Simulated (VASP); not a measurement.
# SiO2 (C2/c) in VASP: single point with LDA

Aim: the single point of SiO2 with LDA.

Everything below comes from runs of VASP 6.6.1. Logs are shortened: lines on timing, memory, paths and dates and some standing lists are left out, and cuts for length are marked.

## 1. The cell of the first run

It takes space group C2/c (No. 15, monoclinic). The conventional cell has a = 10.607 Å, b = 8.696 Å, c = 5.128 Å, α = 90.00°, β = 114.86°, γ = 90.00°. Si (site symmetry 1) has 4 O at 1.59 to 1.61 Å within 2.1 Å. O (site symmetry 2) has 2 Si at 1.61 Å within 2.1 Å. O (site symmetry 1) has 2 Si at 1.61 Å within 2.1 Å. Within 2.1 Å of O (site symmetry -1) lie 2 Si at 1.59 Å.

## 2. Single point, LDA (biaxial strain in the a-b plane: -2.0 %, then relaxed in part)

Contents of INCAR:

```
PREC = Accurate
ENCUT = 520
EDIFF = 1E-7
ISMEAR = 0
SIGMA = 0.02
LREAL = False
LASPH = True
NELM = 80
ALGO = Normal
ISIF = 2
LWAVE = False
LCHARG = False
GGA = CA
NBANDS = 44
```

Contents of KPOINTS:

```
regular mesh
0
Gamma
  6 6 6
```

Contents of POSCAR:

```
SiO2
1.0
   -2.4005914936      4.7289982500      4.3479589073
    2.4005914936     -4.7289982500      4.3479589073
    2.7236961835      4.9131257826     -4.3479589073
Si O
4 8
Direct
    0.9342592765      0.8823171349      0.1227928356
    0.7404757007      0.1885335591      0.6227928356
    0.0657407235      0.1176828651      0.8772071644
    0.2595242993      0.8114664409      0.3772071644
    0.1382267428      0.8882267428      0.2500000000
    0.8617732572      0.1117732572      0.7500000000
    0.7693317182      0.5435577589      0.8721519957
    0.1714057633     -0.1028202775      0.6278480043
    0.2306682818      0.4564422411      0.1278480043
    0.8285942367      0.1028202775      0.3721519957
    0.0000000000      0.0000000000      0.0000000000
    0.5000000000      0.0000000000      0.5000000000
```

Potentials or basis: VASP PAW LDA potentials, release 64 (Si, O).

Command:

```console
cat potpaw_LDA.64/Si/POTCAR potpaw_LDA.64/O/POTCAR > POTCAR
mpirun -np 1 vasp_std > vasp.out
```

OUTCAR:

```text
PREC = Accurate
   ENCUT = 520
   EDIFF = 1E-7
   ISMEAR = 0
   LREAL = False
   LASPH = True
   NELM = 80
   ISIF = 2
   GGA = CA

 ion  position               nearest neighbor table
   1  0.934  0.882  0.123-  11 1.59  10 1.61   5 1.61   7 1.61   2 3.07   2 3.07   4 3.13
   2  0.740  0.189  0.623-  12 1.59   7 1.61   6 1.61  10 1.61   1 3.07   1 3.07   3 3.13
   3  0.066  0.118  0.877-  11 1.59   8 1.61   6 1.61   9 1.61   4 3.07   4 3.07   2 3.13
   4  0.260  0.811  0.377-  12 1.59   9 1.61   5 1.61   8 1.61   3 3.07   3 3.07   1 3.13
   5  0.138  0.888  0.250-   4 1.61   1 1.61
   6  0.862  0.112  0.750-   2 1.61   3 1.61
   7  0.769  0.544  0.872-   2 1.61   1 1.61
   8  0.171  0.897  0.628-   3 1.61   4 1.61
   9  0.231  0.456  0.128-   4 1.61   3 1.61
  10  0.829  0.103  0.372-   1 1.61   2 1.61
  11  0.000  0.000  0.000-   1 1.59   3 1.59
  12  0.500  0.000  0.500-   2 1.59   4 1.59

  LATTYP: Found a base centered monoclinic cell.
 ALAT       =    10.6068400511
 B/A-ratio  =     0.8198405720
 C/A-ratio  =     0.4834233994
 COS(beta)  =    -0.4203380019

  Lattice vectors:

 A1 = (  -2.4005914936,   4.7289982500,  -4.3479589073)
 A2 = (  -2.4005914936,   4.7289982500,   4.3479589073)
 A3 = (   5.1242876771,   0.1841275326,   0.0000000000)

Analysis of symmetry for initial positions (statically):
=====================================================================
 Subroutine PRICEL returns:
 Original cell was already a primitive cell.

 Routine SETGRP: Setting up the symmetry group for a
 base centered monoclinic supercell.

 Subroutine GETGRP returns: Found  4 space group operations
 (whereof  2 operations were pure point group operations)
 out of a pool of  4 trial point group operations.

The static configuration has the point symmetry S_2 .
 The point group associated with its full space group is C_2h.

Analysis of symmetry for dynamics (positions and initial velocities):
=====================================================================
 Subroutine PRICEL returns:
 Original cell was already a primitive cell.

 Routine SETGRP: Setting up the symmetry group for a
 base centered monoclinic supercell.

 Subroutine GETGRP returns: Found  4 space group operations
 (whereof  2 operations were pure point group operations)
 out of a pool of  4 trial point group operations.

The dynamic configuration has the point symmetry S_2 .
 The point group associated with its full space group is C_2h.

 Subroutine INISYM returns: Found  4 space group operations
 (whereof  2 operations are pure point group operations),
 and found     1 'primitive' translations

----------------------------------------------------------------------------------------

                                     Primitive cell

  volume of cell :     214.5697

  direct lattice vectors                    reciprocal lattice vectors
    -2.400591494  4.728998250  4.347958907    -0.003731090  0.103836616  0.114996487
     2.400591494 -4.728998250  4.347958907     0.195384334 -0.006547271  0.114996487
     2.723696183  4.913125783 -4.347958907     0.191653243  0.097289346  0.000000000

  length of vectors
     6.857915910  6.857915910  7.103666132     0.154984373  0.226808502  0.214932972

  position of ions in fractional coordinates (direct lattice)
     0.934259277  0.882317135  0.122792836
     0.740475701  0.188533559  0.622792836
     0.065740723  0.117682865  0.877207164
     0.259524299  0.811466441  0.377207164
     0.138226743  0.888226743  0.250000000
     0.861773257  0.111773257  0.750000000
     0.769331718  0.543557759  0.872151996
     0.171405763  0.897179722  0.627848004
     0.230668282  0.456442241  0.127848004
     0.828594237  0.102820278  0.372151996
     0.000000000  0.000000000  0.000000000
     0.500000000  0.000000000  0.500000000

  ion indices of the primitive-cell ions
   primitive index   ion index
                 1           1
                 2           2
                 3           3
                 4           4
                 5           5
                 6           6
                 7           7
                 8           8
                 9           9
                10          10
                11          11
                12          12

----------------------------------------------------------------------------------------

 KPOINTS: regular mesh

Automatic generation of k-mesh.
 Grid dimensions read from file:
 generate k-points for:    6    6    6

 Generating k-lattice:

  Cartesian coordinates                     Fractional coordinates (reciprocal lattice)
    -0.000621848  0.017306103  0.019166081     0.166666667 -0.000000000  0.000000000
     0.032564056 -0.001091212  0.019166081     0.000000000  0.166666667 -0.000000000
     0.031942207  0.016214891  0.000000000     0.000000000  0.000000000  0.166666667

  Length of vectors
     0.025830729  0.037801417  0.035822162

  Shift w.r.t. Gamma in fractional coordinates (k-lattice)
     0.000000000  0.000000000  0.000000000

 Subroutine IBZKPT returns following result:
 ===========================================

 Found     68 irreducible k-points:

 Following reciprocal coordinates:
            Coordinates               Weight
  0.000000  0.000000  0.000000      1.000000
  0.166667  0.000000 -0.000000      4.000000
  0.333333  0.000000  0.000000      4.000000
  0.500000  0.000000 -0.000000      2.000000
  0.000000  0.166667 -0.000000      4.000000
  0.166667  0.166667  0.000000      4.000000
[... 16 lines left out ...]
  0.333333  0.000000  0.166667      4.000000
  0.500000  0.000000  0.166667      4.000000
 [... further k-points ...]
   k-points           NKPTS =     68   k-points in BZ     NKDIM =     68   number of bands    NBANDS=     44
   number of dos      NEDOS =    301   number of ions     NIONS =     12
   total plane-waves  NPLWV = 157464
   dimension x,y,z NGX =    54 NGY =   54 NGZ =   54
   dimension x,y,z NGXF=   108 NGYF=  108 NGZF=  108
   ions per type =               4   8
   NGX,Y,Z   is equivalent  to a cutoff of  13.09, 13.09, 12.64 a.u.
   NGXF,Y,Z  is equivalent  to a cutoff of  26.18, 26.18, 25.28 a.u.
 SYSTEM =  unknown system
   PREC   = accura    normal or accurate (medium, high low for compatibility)
   ISTART =      0    job   : 0-new  1-cont  2-samecut
   ICHARG =      2    charge: 1-file 2-atom 10-const
   ISPIN  =      1    spin polarized calculation?
   LNONCOLLINEAR =      F non collinear calculations
   LSORBIT =      F    spin-orbit coupling
   LASPH  =      T    aspherical Exc in radial PAW
   ENCUT  =  520.0 eV  38.22 Ry    6.18 a.u.  12.75 12.75 13.21*2*pi/ulx,y,z
   NELM   =     80;   NELMIN=  2; NELMDL= -5     # of ELM steps
   EDIFF  = 0.1E-06   stopping-criterion for ELM
   LREAL  =      F    real-space projection
   EDIFFG = 0.1E-05   stopping-criterion for IOM
   NSW    =      0    number of steps for IOM
   IBRION =     -1    ionic relax: 0-MD 1-quasi-New 2-CG
   NFREE  =      0    steps in history (QN), initial steepest desc. (CG)
   ISIF   =      2    stress and relaxation
   ISYM   =      2    0-nonsym 1-usesym 2-fastsym
   POTIM  = 0.5000    time-step for ionic-motion
   TEBEG  =    0.0;   TEEND  =   0.0 temperature during run
   PSTRESS=    0.0 pullay stress
   NELECT =      64.0000    total number of electrons
   NUPDOWN=      -1.0000    fix difference up-down
   EMIN   =  10.00;   EMAX   =-10.00  energy-range for DOS
   EFERMI =   0.00;   METHOD = LEGACY
   ISMEAR =     0;   SIGMA  =   0.02  broadening in eV -4-tet -1-fermi 0-gaus
   EFERMI_NEDOS =   21; number of points for ismear=-14 and -15
   IALGO  =     38    algorithm
   IMIX   =      4    mixing-type and parameters
     AMIX     =   0.40;   BMIX     =  1.00
     AMIX_MAG =   1.60;   BMIX_MAG =  1.00
  volume/ion in A,a.u.               =      17.88       120.67
  Fermi-wavevector in a.u.,A,eV,Ry     =   1.093819  2.067018 16.278546  1.196439
  Thomas-Fermi vector in A             =   2.230111
   LORBIT       =      0    0 simple, 1 ext, 2 COOP (PROOUT), +10 PAW based schemes
   GGA     = CA    functional components
   LHFCALC =     F    Hartree Fock is set to
   AEXX    =    0.0000 exact exchange contribution
   IVDW    =     0    specifies the selected vdW correction
   LEPSILON=     F    determine dielectric tensor
   LRPA    =     F    only Hartree local field effects (RPA)
 non-spin polarized calculation
 Gauss-broadening in eV      SIGMA  =   0.02
  energy-cutoff  :      520.00
  volume of cell :      214.57
 maximum number of plane-waves:      5802
 NGX is ok and might be reduce to    54
   NGX = 25   NGY = 25   NGZ = 27

 number of electron      64.0000003 magnetization

 Free energy of the ion-electron system (eV)
  ---------------------------------------------------
  ext. energy  EPLUGINS =         0.00000000
  ---------------------------------------------------
  free energy    TOTEN  =      -103.61144768 eV

  energy without entropy =     -103.61144768  energy(sigma->0) =     -103.61144768

 E-fermi :  -1.5772     XC(G=0):  -7.5883

 val. band max:       -1.7091978876   @ k =   0.0000   0.0000   0.0000
 cond. band min:       3.9079006306   @ k =   0.0000   0.0000   0.0000
 fundamental gap:      5.6170985182
 Fermi energy:        -1.5771629816

 k-point     1 :       0.0000    0.0000    0.0000
  band No.  band energies     occupation
      1     -20.8990      2.00000
      2     -19.9528      2.00000
      3     -19.4309      2.00000
      4     -19.3681      2.00000
      5     -18.7915      2.00000
      6     -18.7376      2.00000
[... 36 lines left out ...]
     43       9.0714      0.00000
     44       9.2154      0.00000
[... 1040 lines left out ...]
      4     -19.1332      2.00000
      5     -18.7573      2.00000
      6     -18.7452      2.00000
[... 36 lines left out ...]
     43       8.9501      0.00000
     44       9.1184      0.00000

 [... further k-points ...]

------------------------ aborting loop because EDIFF is reached ----------------------------------------

  FORCE on cell =-STRESS in cart. coord.  units (eV):
  Direction    XX          YY          ZZ          XY          YZ          ZX
  --------------------------------------------------------------------------------------
  -------------------------------------------------------------------------------------
  Total        0.6859120      0.6394418      0.4706426     -0.0167902      0.0000000      0.0000000
  in kB        5.1216579      4.7746681      3.5142562     -0.1253712      0.0000000      0.0000000
  external PRESSURE =       4.4701941 kB  Pullay stress =       0.0000000 kB

 VOLUME and BASIS-vectors are now :
 -----------------------------------------------------------------------------
  energy-cutoff  :      520.00
  volume of cell :      214.57
      direct lattice vectors                 reciprocal lattice vectors
    -2.400591494  4.728998250  4.347958907    -0.003731090  0.103836616  0.114996487
     2.400591494 -4.728998250  4.347958907     0.195384334 -0.006547271  0.114996487
     2.723696183  4.913125783 -4.347958907     0.191653243  0.097289346  0.000000000

 POSITION                                       TOTAL-FORCE (eV/Angst)
 -----------------------------------------------------------------------------------
      0.20976      0.84893      7.36450         0.008936     -0.041654      0.037151
      0.37131      5.66999      1.33142         0.008936     -0.041654     -0.037151
      2.51394      4.06419     -3.01654        -0.008936      0.041654     -0.037151
      2.35239     -0.75687      3.01654        -0.008936      0.041654      0.037151
      2.48137     -2.31847      3.37599        -0.000000     -0.000000      0.005582
      0.24233      7.23159      0.97197        -0.000000     -0.000000     -0.005582
      1.83349      5.35268      1.91631         0.013477     -0.009759     -0.010638
      3.45235     -0.34749      1.91631        -0.013477      0.009759     -0.010638
      0.89021     -0.43955      2.43165        -0.013477      0.009759      0.010638
     -0.72866      5.26061      2.43165         0.013477     -0.009759      0.010638
      0.00000      0.00000      0.00000        -0.000000     -0.000000      0.000000
      0.16155      4.82106      0.00000        -0.000000     -0.000000      0.000000
 -----------------------------------------------------------------------------------
    total drift:                                0.000000     -0.000000     -0.000000

  FREE ENERGIE OF THE ION-ELECTRON SYSTEM (eV)
  ---------------------------------------------------
  free  energy   TOTEN  =      -103.6114476785 eV

  energy  without entropy=     -103.6114476785  energy(sigma->0) =     -103.61144768
```

Wall time 10 min (1 thread of Intel Xeon 6975P-C (Granite Rapids), shared host); peak memory 0.59 GiB.

What came out:

```
Free energy            : -103.6114 eV
Pressure               : 0.4 GPa
Largest force          : 0.057 eV/Å
Band gap on the k mesh : 5.62 eV
```

Forces in eV/Å, atoms in the order of the input:
```
Si   0.009 -0.042  0.037
Si   0.009 -0.042 -0.037
Si  -0.009  0.042 -0.037
Si  -0.009  0.042  0.037
O    0.000  0.000  0.006
O    0.000  0.000 -0.006
O    0.013 -0.010 -0.011
O   -0.013  0.010 -0.011
O   -0.013  0.010  0.011
O    0.013 -0.010  0.011
O    0.000  0.000  0.000
O    0.000  0.000  0.000
```

Levels at points of the mesh, in eV from the valence-band top:
```
           k point  band 28  band 29  band 30  band 31  band 32  band 33  band 34  band 35  band 36  band 37
(0.00, 0.00, 0.00)    -1.08    -0.83    -0.72    -0.32     0.00     5.62     8.64     9.06     9.12     9.14
(0.50, 0.00, 0.00)    -1.03    -0.53    -0.39    -0.29    -0.06     6.61     7.14     8.88     8.97     9.27
(0.00, 0.50, 0.00)    -1.14    -0.76    -0.72    -0.58    -0.04     7.87     8.07     8.62     8.74     9.22
(0.50, 0.50, 0.00)    -1.19    -0.86    -0.86    -0.32    -0.32     7.99     7.99     9.04     9.04     9.29
(0.00, 0.00, 0.50)    -1.37    -0.79    -0.79    -0.16    -0.16     7.79     7.79     9.04     9.04     9.26
(0.50, 0.50, 0.50)    -1.21    -0.58    -0.10    -0.06    -0.04     7.54     7.63     8.04     8.05     8.55
```

Caveat: the cell differs from its parent crystal (biaxial strain in the a-b plane: -2.0 %, then relaxed in part).
